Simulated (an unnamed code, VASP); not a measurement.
# Two plane-wave programs on Fe2Ir

```
Fe Ir
1.0
     0.00000    2.58243    2.58243
     2.58243    0.00000    2.58243
     2.58243    2.58243    0.00000
Fe Ir
2 1
Direct
  0.25000 0.25000 0.25000
  0.75000 0.75000 0.75000
  0.00000 0.00000 0.00000
```

Alike in both runs: task relaxation of cell and atoms; functional PBE; k mesh 6 × 6 × 6; occupations gaussian, width 0.1 eV; no spin polarisation.

|  | VASP | unnamed code |
| --- | --- | --- |
| version | VASP 6.6.1 | unnamed code |
| potentials or method | VASP PAW PBE potentials, release 64 (Fe, Ir), cutoff 600 eV | scalar-relativistic, plane waves, PAW |
| valence electrons in the cell | 25 | 49 |

VASP gave:

* gap on the k mesh at the Fermi level, each at its own relaxed structure (eV): none
* relaxed volume (Å³/atom): 14.26
* relaxed length of the cell vector where the two differ most in proportion (Å): 3.926

**Question.** What did the unnamed code give for the same quantities?

**Answer.** gap on the k mesh at the Fermi level, each at its own relaxed structure (eV): none; relaxed volume (Å³/atom): 14.27; relaxed length of the cell vector where the two differ most in proportion (Å): 3.927.

A gap of «none» marks a metal or a gap that the smearing closes. VASP's potentials hold 25 valence electrons a cell and the unnamed code's 49, so a difference there can come from the potentials and not from the codes.

Neither program's run includes spin-orbit coupling. Noted on VASP's run: the volume moved by over 15 %.

How long it took:

|  | VASP | unnamed code |
| --- | --- | --- |
| wall time | not given | 5.8 s |
| run on | 1 core | 1 thread |
| processor | Intel Xeon 6975P-C (Granite Rapids) | Intel Xeon 6975P-C (Granite Rapids) |
| launch command | `mpirun -np 1 vasp_std > vasp.out` | `dft run input.yaml --threads 1 --pin off --max-ram 2560MiB --backend cpu --events-out ev --progress --plain --runs-dir out` |

Each run was timed once on a host shared with other jobs, which can slow it. The unnamed code's time covers its whole relaxation, of 7 steps. The unnamed code was a development build. These times show the scale of the cost.
